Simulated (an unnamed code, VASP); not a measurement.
# Two plane-wave programs on TeMo2

File INCAR:

```
SYSTEM = TeMo2
  PREC = Accurate
  ENCUT = 500
  EDIFF = 1E-7
  ISMEAR = 0
  SIGMA = 0.2
  LREAL = .False.
  LASPH = .True.
  NELM = 120
  ALGO = Normal
  ISIF = 3
  LWAVE = .False.
  LCHARG = .False.
  GGA = PE
  IBRION = 2
  NSW = 36
  EDIFFG = -0.08
  GGA_COMPAT = .False.
  NELMIN = 4
```

The input KPOINTS:

```
regular mesh
0
Gamma
  5 5 5
  0 0 0
```

POSCAR

```
TeMo2
1.0
    0.0000000000      3.4813726800      3.4813726800
    3.4813726800      0.0000000000      3.4813726800
    3.4813726800      3.4813726800      0.0000000000
Te Mo
1 2
Direct
    0.7500000000      0.7500000000      0.7500000000
    0.2500000000      0.2500000000      0.2500000000
    0.0000000000      0.0000000000      0.0000000000
```

Input for the unnamed code:

```yaml
crystal:
  lattice:
    - [0.0, 3.48137268, 3.48137268]
    - [3.48137268, 0.0, 3.48137268]
    - [3.48137268, 3.48137268, 0.0]
  atoms:
    - { symbol: Te, position: [0.75, 0.75, 0.75] }
    - { symbol: Mo, position: [0.25, 0.25, 0.25] }
    - { symbol: Mo, position: [0.0, 0.0, 0.0] }
basis:
  ecutwfc: 420
kpoints:
  mp_grid: { grid: [5, 5, 5] }
hamiltonian:
  xc: pbe
scf:
  occupations: { method: gaussian, width: 0.2 }
  lower_state_search: "off"
output:
  forces: true
  stress: true
  eigenvalues: true
relax:
  adjacent_minimum: "off"
  f_tol: 0.08
  max_steps: 16
  cell: { stress_tol: 0.8 }
```

Alike in both runs: task relaxation of cell and atoms; functional PBE; k mesh 5 × 5 × 5; occupations gaussian, width 0.2 eV; no spin polarisation.

|  | VASP | unnamed code |
| --- | --- | --- |
| version | VASP 6.6.1 | unnamed code |
| potentials or method | VASP PAW PBE potentials, release 64 (Te, Mo_sv), cutoff 500 eV | scalar-relativistic, plane waves, PAW |
| valence electrons in the cell | 34 | 44 |

VASP gave:

```
gap on the k mesh at the Fermi level, each at its own relaxed structure (eV) : 0.24
relaxed volume (Å³/atom)                                                     : 20.17
relaxed cell length with the largest relative difference (Å)                 : 4.407
```

Q: Estimate the unnamed code's values.

A: gap on the k mesh at the Fermi level, each at its own relaxed structure (eV): 0.24; relaxed volume (Å³/atom): 20.17; relaxed cell length with the largest relative difference (Å): 4.406.

VASP's potentials hold 34 valence electrons a cell and the unnamed code's 44, so a difference there can come from the potentials and not from the codes.

Neither program's run includes spin-orbit coupling. Noted on VASP's run: the volume moved by over 15 %.

Time and hardware:

- unnamed code: 17 s of wall time on 1 thread of an Arm Neoverse V1, started by `dft run input.yaml --threads 1 --pin off --max-ram 2560MiB --backend cpu --events-out ev --progress --plain --runs-dir out`.

Each time is that of a single run on a shared host, so it is rough. The unnamed code's time covers its whole relaxation, of 6 steps. The unnamed code was a development build. These times show the scale of the cost.
